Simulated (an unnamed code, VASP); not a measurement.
# H10C2S: VASP beside the unnamed code

```
S H C
1.0
     8.23275    0.00000    0.00000
     0.00000    8.23275    0.00000
     0.00000    0.00000    8.23275
S H C
3 30 6
Direct
  0.93665 0.10679 0.20679
  0.69579 0.58840 0.20611
  0.67529 0.40698 0.62131
  0.92850 0.19121 0.06550
  0.94230 0.96322 0.12384
  0.76695 0.45397 0.14497
  0.81024 0.68543 0.14043
  0.71907 0.33655 0.47998
  0.52782 0.33627 0.61890
  0.44214 0.07394 0.05564
  0.28065 0.92912 0.06515
  0.33228 0.02183 0.87528
  0.23589 0.13775 0.03228
  0.69772 0.03220 0.58987
  0.54148 0.90830 0.67677
  0.73632 0.82372 0.63727
  0.60652 0.87315 0.47204
  0.33055 0.51330 0.25391
  0.19774 0.63794 0.37221
  0.13923 0.57628 0.17213
  0.29980 0.72046 0.19927
  0.33708 0.96938 0.48686
  0.18439 0.09959 0.40635
  0.15909 0.01539 0.60366
  0.14286 0.88938 0.42744
  0.95478 0.83239 0.70864
  0.87631 0.71167 0.87165
  0.09024 0.70993 0.82601
  0.94713 0.61668 0.69085
  0.01063 0.41498 0.66023
  0.16743 0.27080 0.70706
  0.10077 0.29638 0.50273
  0.97031 0.20184 0.64684
  0.32310 0.04084 0.00666
  0.64541 0.90989 0.59380
  0.24152 0.61188 0.24938
  0.20644 0.99282 0.48157
  0.96769 0.71784 0.77483
  0.06216 0.29664 0.62970
```

Alike in both runs: functional LDA; k mesh 1 × 1 × 1; occupations fermi-dirac, width 0.05 eV; no spin polarisation.

The unnamed code relaxed the structure, and its values are those at the end. VASP's run is a single point on that final structure, the one shown.

|  | VASP | unnamed code |
| --- | --- | --- |
| version | VASP 6.6.1 | unnamed code |
| potentials or method | VASP PAW LDA potentials, release 64 (S, H, C) | scalar-relativistic, plane waves, PAW |
| plane-wave cutoff (eV) | 520 | 420 |
| valence electrons in the cell | 72 | 72 |

|  | VASP | unnamed code | unnamed code less VASP |
| --- | --- | --- | --- |
| rms of the force components (eV/Å) | 0.088 | 0.078 | -0.0092 |

LDA's correlation is that of Perdew and Zunger in VASP and of Perdew and Wang (1992) in the unnamed code.

Cost of the runs:

- unnamed code: 4.7 s of wall time on 1 thread of an Arm Neoverse V1, started by `dft run input.yaml --threads 1 --pin off --max-ram 3072MiB --backend cpu --events-out ev --progress --plain --runs-dir out`.

Each time is that of a single run on a shared host, so it is rough. The unnamed code's time covers its whole relaxation, of 2 steps. The unnamed code was a development build. These times show the scale of the cost.
